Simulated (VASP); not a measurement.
Write the native input for VASP 6.6.1 that does the following.

```
Task                   : single point
Functional             : PBEsol
Potentials or basis    : VASP PAW PBE potentials, release 64 (Co, Si)
Cutoff                 : 520 eV
k mesh                 : 10 × 10 × 8
Occupations            : gaussian, width 0.1 eV
Spin                   : no spin polarisation
Dipole correction      : no
Further INCAR settings : ALGO = Normal; EDIFF = 1e-06; NBANDS = 26
```

The structure of CoSi2 lies in POSCAR:

```
CoSi2
1.0
    2.6268953862      2.6268953862      0.0000000000
   -2.6268953862      2.6268953862      0.0000000000
    0.0000000000      0.0000000000      5.4718831702
Co Si
2 4
Direct
    0.0000000000      0.0000000000      0.0000000000
    0.5000000000      0.5000000000      0.5000000000
    0.0000000000      0.5000000000      0.7500000000
    0.5000000000      0.0000000000      0.7500000000
    0.5000000000      0.0000000000      0.2500000000
    0.0000000000      0.5000000000      0.2500000000
```

This cell differs from its parent crystal: uniaxial strain along c: +3.0 %, then relaxed in part.

The input as run:

INCAR

```
ALGO     = Normal         # electronic algorithm
EDIFF    = 1E-6           # SCF threshold, eV
ENCUT    = 520            # plane-wave cutoff, eV
GGA      = PS             # functional
ISIF     = 2              # what is computed and relaxed
ISMEAR   = 0              # smearing method
LASPH    = T              # aspherical terms in the spheres
LCHARG   = F              # write CHGCAR
LREAL    = F              # projectors in reciprocal space
LWAVE    = F              # write WAVECAR
NBANDS   = 26             # bands
NELM     = 60             # most SCF steps
PREC     = Accurate       # precision mode
SIGMA    = 0.1            # smearing width, eV
```

KPOINTS

```
k-points
0
Gamma
  10 10 8
```

Potentials or basis: VASP PAW PBE potentials, release 64 (Co, Si).

Launch:

```bash
$ cat potpaw_PBE.64/Co/POTCAR potpaw_PBE.64/Si/POTCAR > POTCAR
$ mpirun -np 1 vasp_std > vasp.out
```

Results of the run:

* Pressure: -1.2 GPa
* Band gap on the k mesh: zero (bands 17 and 18 overlap by 3.34 eV)

Caveat: the cell differs from its parent crystal (uniaxial strain along c: +3.0 %, then relaxed in part); the PAW data sets were made with another functional, which shifts forces and pressure a little; the run has no spin polarisation.

It took 120 s on 1 thread of AMD EPYC 9R45 96-Core Processor (Zen 5), with other jobs on the host, peak memory 0.26 GiB.
